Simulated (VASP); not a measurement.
Write the native input for VASP 6.6.1 that does the following.

```yaml
Task: single point
Functional: PBE
Potentials_or_basis: VASP PAW PBE potentials, release 64 (Co, O)
Cutoff: 600 eV
k_mesh: 4 × 4 × 4
Occupations: fermi-dirac, width 0.05 eV
Spin: collinear spin, ferromagnetic start
Starting_moments: "[3.0, 0.0] μB"
Dipole_correction: no
Further_INCAR_settings: ALGO = Normal; EDIFF = 1e-06; NBANDS = 18
```

The structure of CoO lies in POSCAR:

```
CoO
1.0
    0.0000000000      2.1300000000      2.1300000000
    2.1300000000      0.0000000000      2.1300000000
    2.1300000000      2.1300000000      0.0000000000
Co O
1 1
Direct
    0.0000000000      0.0000000000      0.0000000000
    0.5000000000      0.5000000000      0.5000000000
```

The input as run:

INCAR

```
PREC = Accurate
ENCUT = 600
EDIFF = 1E-6
ISMEAR = -1
SIGMA = 0.05
LREAL = F
LASPH = T
NELM = 200
ALGO = Normal
ISIF = 2
LWAVE = F
LCHARG = T
ISPIN = 2
MAGMOM = 3 0
LORBIT = 11
LMAXMIX = 4
GGA = PE
LELF = T
LVHAR = T
NBANDS = 18
GGA_COMPAT = F
```

KPOINTS

```
Automatic mesh
0
Gamma
  4 4 4
```

Potentials or basis: VASP PAW PBE potentials, release 64 (Co, O).

The run is started by

```bash
$ cat potpaw_PBE.64/Co/POTCAR potpaw_PBE.64/O/POTCAR > POTCAR
$ mpirun -np 1 vasp_std > vasp.out
```

It gave:

The pressure is -7.0 GPa, the net moment is 2.40 μB per cell and the site moments are Co +2.21; O +0.15 μB. The valence electrons inside the program's atomic spheres are Co 7.82; O 4.96.

Caveat: the k points lie up to 0.64 Å⁻¹ apart; a cell with one magnetic atom can't hold antiferromagnetic order, which such compounds often take.

Run time: 13 s on 1 thread of Intel(R) Xeon(R) Processor (Emerald Rapids), with other jobs on the host, peak memory 0.15 GiB.
